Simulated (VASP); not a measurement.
# TiO2 (I4_1/amd) in VASP: relaxation of shape and atoms at fixed volume with r2SCAN

Aim: the relaxation of shape and atoms at fixed volume of TiO2 with r2SCAN.

Everything below comes from runs of VASP 6.6.1. Logs are shortened: lines on timing, memory, paths and dates and some standing lists are left out, and cuts for length are marked.

## Step 1: The cell of the first run

The structure is tetragonal, space group I4_1/amd (No. 141). The conventional cell has a = 3.815 Å, b = 3.815 Å, c = 9.678 Å, α = 90.00°, β = 90.00°, γ = 90.00°. Within 2.6 Å of Ti (site symmetry -4m2) lie 6 O at 1.95 to 2.01 Å. Within 2.6 Å of O (site symmetry 2mm) lie 3 Ti at 1.95 to 2.01 Å and 2 O at 2.49 Å.

## Step 2: Relaxation of shape and atoms at fixed volume, r2SCAN (11.74 Å³/atom)

Input file POSCAR:

```
TiO2
1.0
   -1.9076649652      1.9076649652      4.8391900960
    1.9076649652     -1.9076649652      4.8391900960
    1.9076649652      1.9076649652     -4.8391900960
Ti O
2 4
Direct
    0.0000000000      0.0000000000      0.0000000000
    0.7500000000      0.2500000000      0.5000000000
    0.2072814075      0.2072814075      0.0000000000
    0.9572814075      0.4572814075      0.5000000000
    0.5427185925      0.0427185925      0.5000000000
    0.7927185925      0.7927185925      0.0000000000
```

Input file INCAR.step1:

```
SYSTEM = TiO2
PREC = Accurate
ENCUT = 600
ISMEAR = 0
SIGMA = 0.02
LREAL = .False.
LASPH = .True.
NELM = 100
GGA = PE
ALGO = Normal
EDIFF = 1E-4
LWAVE = .True.
LCHARG = .False.
```

Input file INCAR.step2:

```
SYSTEM = TiO2
PREC = Accurate
ENCUT = 600
EDIFF = 1E-7
ISMEAR = 0
SIGMA = 0.02
LREAL = .False.
LASPH = .True.
NELM = 100
ALGO = Normal
ISIF = 4
LWAVE = .False.
LCHARG = .False.
METAGGA = R2SCAN
LMIXTAU = .True.
IBRION = 2
NSW = 50
EDIFFG = -0.01
ISTART = 1
```

Input file KPOINTS:

```
Automatic mesh
0
Gamma
  8 8 8
  0 0 0
```

Potentials or basis: VASP PAW PBE potentials, release 64 (Ti_sv, O).

Command:

```bash
$ cat potpaw_PBE.64/Ti_sv/POTCAR potpaw_PBE.64/O/POTCAR > POTCAR
$ cp INCAR.step1 INCAR
$ mpirun -np 1 vasp_std > vasp.out
$ cp INCAR.step2 INCAR
$ mpirun -np 1 vasp_std > vasp.out
```

OUTCAR:

```text
SYSTEM = TiO2
   PREC = Accurate
   ENCUT = 600
   EDIFF = 1E-7
   ISMEAR = 0
   LREAL = .False.
   LASPH = .True.
   NELM = 100
   ISIF = 4
   METAGGA = R2SCAN
   IBRION = 2
   NSW = 50
   EDIFFG = -0.01
   ISTART = 1

 ion  position               nearest neighbor table
   1  0.000  0.000  0.000-   5 1.95   4 1.95   5 1.95   4 1.95   3 2.01   6 2.01
   2  0.750  0.250  0.500-   6 1.95   3 1.95   6 1.95   3 1.95   4 2.01   5 2.01
   3  0.207  0.207  0.000-   2 1.95   2 1.95   1 2.01
   4  0.957  0.457  0.500-   1 1.95   1 1.95   2 2.01
   5  0.543  0.043  0.500-   1 1.95   1 1.95   2 2.01
   6  0.793  0.793  0.000-   2 1.95   2 1.95   1 2.01

  LATTYP: Found a body centered tetragonal cell.
 ALAT       =     3.8153299304
 C/A-ratio  =     2.5367085858

  Lattice vectors:

 A1 = (  -1.9076649652,   1.9076649652,   4.8391900960)
 A2 = (   1.9076649652,  -1.9076649652,   4.8391900960)
 A3 = (   1.9076649652,   1.9076649652,  -4.8391900960)

Analysis of symmetry for initial positions (statically):
=====================================================================
 Subroutine PRICEL returns:
 Original cell was already a primitive cell.

 Routine SETGRP: Setting up the symmetry group for a
 body centered tetragonal supercell.

 Subroutine GETGRP returns: Found 16 space group operations
 (whereof  8 operations were pure point group operations)
 out of a pool of 16 trial point group operations.

The static configuration has the point symmetry D_2d.
 The point group associated with its full space group is D_4h.

Analysis of symmetry for dynamics (positions and initial velocities):
=====================================================================
 Subroutine PRICEL returns:
 Original cell was already a primitive cell.

 Routine SETGRP: Setting up the symmetry group for a
 body centered tetragonal supercell.

 Subroutine GETGRP returns: Found 16 space group operations
 (whereof  8 operations were pure point group operations)
 out of a pool of 16 trial point group operations.

The dynamic configuration has the point symmetry D_2d.
 The point group associated with its full space group is D_4h.

 Subroutine INISYM returns: Found 16 space group operations
 (whereof  8 operations are pure point group operations),
 and found     1 'primitive' translations

----------------------------------------------------------------------------------------

                                     Primitive cell

  volume of cell :      70.4428

  direct lattice vectors                    reciprocal lattice vectors
    -1.907664965  1.907664965  4.839190096     0.000000000  0.262100531  0.103323075
     1.907664965 -1.907664965  4.839190096     0.262100531  0.000000000  0.103323075
     1.907664965  1.907664965 -4.839190096     0.262100531  0.262100531  0.000000000

  length of vectors
     5.540409012  5.540409012  5.540409012     0.281730982  0.281730982  0.370666125

  position of ions in fractional coordinates (direct lattice)
     0.000000000  0.000000000  0.000000000
     0.750000000  0.250000000  0.500000000
     0.207281407  0.207281407  0.000000000
     0.957281407  0.457281407  0.500000000
     0.542718593  0.042718593  0.500000000
     0.792718593  0.792718593  0.000000000

  ion indices of the primitive-cell ions
   primitive index   ion index
                 1           1
                 2           2
                 3           3
                 4           4
                 5           5
                 6           6

----------------------------------------------------------------------------------------

 KPOINTS: Automatic mesh

Automatic generation of k-mesh.
 Grid dimensions read from file:
 generate k-points for:    8    8    8

 Generating k-lattice:

  Cartesian coordinates                     Fractional coordinates (reciprocal lattice)
     0.000000000  0.032762566  0.012915384     0.125000000  0.000000000  0.000000000
     0.032762566  0.000000000  0.012915384     0.000000000  0.125000000  0.000000000
     0.032762566  0.032762566  0.000000000     0.000000000  0.000000000  0.125000000

  Length of vectors
     0.035216373  0.035216373  0.046333266

  Shift w.r.t. Gamma in fractional coordinates (k-lattice)
     0.000000000  0.000000000  0.000000000

 Subroutine IBZKPT returns following result:
 ===========================================

 Found     59 irreducible k-points:

 Following reciprocal coordinates:
            Coordinates               Weight
  0.000000  0.000000  0.000000      1.000000
  0.125000  0.000000 -0.000000      8.000000
  0.250000  0.000000 -0.000000      8.000000
  0.375000  0.000000 -0.000000      8.000000
  0.500000  0.000000 -0.000000      4.000000
  0.125000  0.125000 -0.000000      8.000000
[... 16 lines left out ...]
  0.250000  0.125000  0.125000     16.000000
  0.375000  0.125000  0.125000      8.000000
 [... further k-points ...]
   k-points           NKPTS =     59   k-points in BZ     NKDIM =     59   number of bands    NBANDS=     28
   number of dos      NEDOS =    301   number of ions     NIONS =      6
   total plane-waves  NPLWV = 110592
   dimension x,y,z NGX =    48 NGY =   48 NGZ =   48
   dimension x,y,z NGXF=    96 NGYF=   96 NGZF=   96
   ions per type =               2   4
   NGX,Y,Z   is equivalent  to a cutoff of  14.40, 14.40, 14.40 a.u.
   NGXF,Y,Z  is equivalent  to a cutoff of  28.81, 28.81, 28.81 a.u.
 SYSTEM =  TiO2
   PREC   = accura    normal or accurate (medium, high low for compatibility)
   ISTART =      1    job   : 0-new  1-cont  2-samecut
   ICHARG =      0    charge: 1-file 2-atom 10-const
   ISPIN  =      1    spin polarized calculation?
   LNONCOLLINEAR =      F non collinear calculations
   LSORBIT =      F    spin-orbit coupling
   LASPH  =      T    aspherical Exc in radial PAW
   ENCUT  =  600.0 eV  44.10 Ry    6.64 a.u.  11.07 11.07 11.07*2*pi/ulx,y,z
   NELM   =    100;   NELMIN=  2; NELMDL=  0     # of ELM steps
   EDIFF  = 0.1E-06   stopping-criterion for ELM
   LREAL  =      F    real-space projection
   EDIFFG = -.1E-01   stopping-criterion for IOM
   NSW    =     50    number of steps for IOM
   IBRION =      2    ionic relax: 0-MD 1-quasi-New 2-CG
   NFREE  =      1    steps in history (QN), initial steepest desc. (CG)
   ISIF   =      4    stress and relaxation
   ISYM   =      2    0-nonsym 1-usesym 2-fastsym
   POTIM  = 0.5000    time-step for ionic-motion
   TEBEG  =    0.0;   TEEND  =   0.0 temperature during run
   PSTRESS=    0.0 pullay stress
   NELECT =      48.0000    total number of electrons
   NUPDOWN=      -1.0000    fix difference up-down
   EMIN   =  10.00;   EMAX   =-10.00  energy-range for DOS
   EFERMI =   0.00;   METHOD = LEGACY
   ISMEAR =     0;   SIGMA  =   0.02  broadening in eV -4-tet -1-fermi 0-gaus
   EFERMI_NEDOS =   21; number of points for ismear=-14 and -15
   IALGO  =     38    algorithm
   IMIX   =      4    mixing-type and parameters
     AMIX     =   0.40;   BMIX     =  1.00
     AMIX_MAG =   1.60;   BMIX_MAG =  1.00
  volume/ion in A,a.u.               =      11.74        79.23
  Fermi-wavevector in a.u.,A,eV,Ry     =   1.440598  2.722336 28.236497  2.075324
  Thomas-Fermi vector in A             =   2.559325
   LORBIT       =      0    0 simple, 1 ext, 2 COOP (PROOUT), +10 PAW based schemes
   METAGGA = R2SCAN    functional components
   LHFCALC =     F    Hartree Fock is set to
   AEXX    =    0.0000 exact exchange contribution
   IVDW    =     0    specifies the selected vdW correction
   LEPSILON=     F    determine dielectric tensor
   LRPA    =     F    only Hartree local field effects (RPA)
 conjugate gradient relaxation of ions
 non-spin polarized calculation
 Gauss-broadening in eV      SIGMA  =   0.02
  energy-cutoff  :      600.00
  volume of cell :       70.44
 maximum number of plane-waves:      2371
 NGX is ok and might be reduce to    48

--------------------------------------- Ionic step        1  -------------------------------------------

 number of electron      48.0000001 magnetization

 Free energy of the ion-electron system (eV)
  ---------------------------------------------------
  ext. energy  EPLUGINS =         0.00000000
  ---------------------------------------------------
  free energy    TOTEN  =       -69.84588881 eV

  energy without entropy =      -69.84588881  energy(sigma->0) =      -69.84588881

------------------------ aborting loop because EDIFF is reached ----------------------------------------

  FORCE on cell =-STRESS in cart. coord.  units (eV):
  Direction    XX          YY          ZZ          XY          YZ          ZX
  --------------------------------------------------------------------------------------
  -------------------------------------------------------------------------------------
  Total       -2.3015644     -2.3015644     -2.5165444      0.0000000      0.0000000      0.0000000
  in kB      -52.3476063    -52.3476063    -57.2371896      0.0000000      0.0000000      0.0000000
  external PRESSURE =     -53.9774674 kB  Pullay stress =       0.0000000 kB
[... 145 lines left out ...]
  energy  without entropy=      -69.8490490221  energy(sigma->0) =      -69.84904902

--------------------------------------- Ionic step        5  -------------------------------------------

 number of electron      47.9999998 magnetization

 Free energy of the ion-electron system (eV)
  ---------------------------------------------------
  ext. energy  EPLUGINS =         0.00000000
  ---------------------------------------------------
  free energy    TOTEN  =       -69.85002626 eV

  energy without entropy =      -69.85002626  energy(sigma->0) =      -69.85002626

 E-fermi :   2.7812     XC(G=0): -11.2759

 val. band max:        2.6958867894   @ k =  -0.3750   0.3750   0.0000
 cond. band min:       5.2657082307   @ k =   0.0000   0.0000   0.0000
 fundamental gap:      2.5698214413
 Fermi energy:         2.7812320642

 k-point     1 :       0.0000    0.0000    0.0000
  band No.  band energies     occupation
      1     -55.9384      2.00000
      2     -55.8882      2.00000
      3     -31.3154      2.00000
      4     -31.0899      2.00000
      5     -31.0899      2.00000
      6     -31.0300      2.00000
[... 733 lines left out ...]
     27       6.6490      0.00000
     28       6.7310      0.00000

 [... further k-points ...]

------------------------ aborting loop because EDIFF is reached ----------------------------------------

  FORCE on cell =-STRESS in cart. coord.  units (eV):
  Direction    XX          YY          ZZ          XY          YZ          ZX
  --------------------------------------------------------------------------------------
  -------------------------------------------------------------------------------------
  Total       -2.0436629     -2.0436629     -2.0261891      0.0000000      0.0000000      0.0000000
  in kB      -46.4818036    -46.4818036    -46.0843716      0.0000000      0.0000000      0.0000000
  external PRESSURE =     -46.3493262 kB  Pullay stress =       0.0000000 kB
[... 21 lines left out ...]
  FREE ENERGIE OF THE ION-ELECTRON SYSTEM (eV)
  ---------------------------------------------------
  free  energy   TOTEN  =       -69.8500262591 eV

  energy  without entropy=      -69.8500262591  energy(sigma->0) =      -69.85002626

 reached required accuracy - stopping structural energy minimisation
```

It took 1.9 h on 1 thread of Oxide Virtual Turin-like, shared host; peak memory 0.41 GiB.

Results:

```yaml
Free_energy: -69.8500 eV
Energy_gained_by_relaxing: 0.7 meV/atom
Ionic_steps: 5
Pressure_after_relaxing: -4.6 GPa
Band_gap_on_the_k_mesh: 2.57 eV (least direct gap 2.84 eV)
```

Forces on the atoms (eV/Å):
```
Ti   0.000  0.000  0.000
Ti   0.000  0.000  0.000
O    0.000  0.000  0.002
O    0.000  0.000  0.002
O    0.000  0.000 -0.002
O    0.000  0.000 -0.002
```

The path:
```tsv
step	energy change (eV)	largest force (eV/Å)	pressure (GPa)	volume (Å³)
1	0.0000	0.1445	-5.40	70.44
2	-0.0022	0.0215	-5.02	70.44
3	-0.0022	0.0182	-5.01	70.44
4	-0.0032	0.0123	-4.90	70.44
5	-0.0041	0.0024	-4.63	70.44
```

Final structure:
```cif
data_structure
_symmetry_space_group_name_H-M 'P 1'
_symmetry_Int_Tables_number 1
_cell_length_a 5.5619
_cell_length_b 5.5619
_cell_length_c 5.5619
_cell_angle_alpha 140.007
_cell_angle_beta 140.007
_cell_angle_gamma 57.843
_cell_volume 70.44
loop_
_atom_site_label
_atom_site_type_symbol
_atom_site_fract_x
_atom_site_fract_y
_atom_site_fract_z
_atom_site_occupancy
Ti1 Ti 0.00000 0.00000 0.00000 1
Ti2 Ti 0.75000 0.25000 0.50000 1
O1 O 0.20558 0.20558 0.00000 1
O2 O 0.95558 0.45558 0.50000 1
O3 O 0.54442 0.04442 0.50000 1
O4 O 0.79442 0.79442 0.00000 1
```

Levels at points of the mesh, in eV from the valence-band top:
| k point | band 21 | band 22 | band 23 | band 24 | band 25 | band 26 | band 27 | band 28 |
| --- | --- | --- | --- | --- | --- | --- | --- | --- |
| (0.00, 0.00, 0.00) | -0.77 | -0.77 | -0.38 | -0.38 | 2.57 | 3.23 | 4.45 | 4.45 |
| (0.50, 0.00, 0.00) | -1.83 | -0.85 | -0.83 | -0.64 | 3.63 | 3.88 | 3.94 | 3.97 |
| (0.50, 0.50, 0.00) | -1.94 | -1.94 | -0.03 | -0.03 | 3.63 | 3.63 | 4.09 | 4.09 |
| (0.50, 0.50, 0.50) | -1.22 | -1.22 | -0.06 | -0.06 | 2.89 | 2.89 | 4.16 | 4.16 |

Caveat: the PAW data sets were made with another functional, which shifts forces and pressure a little. A k mesh can miss the band edges.
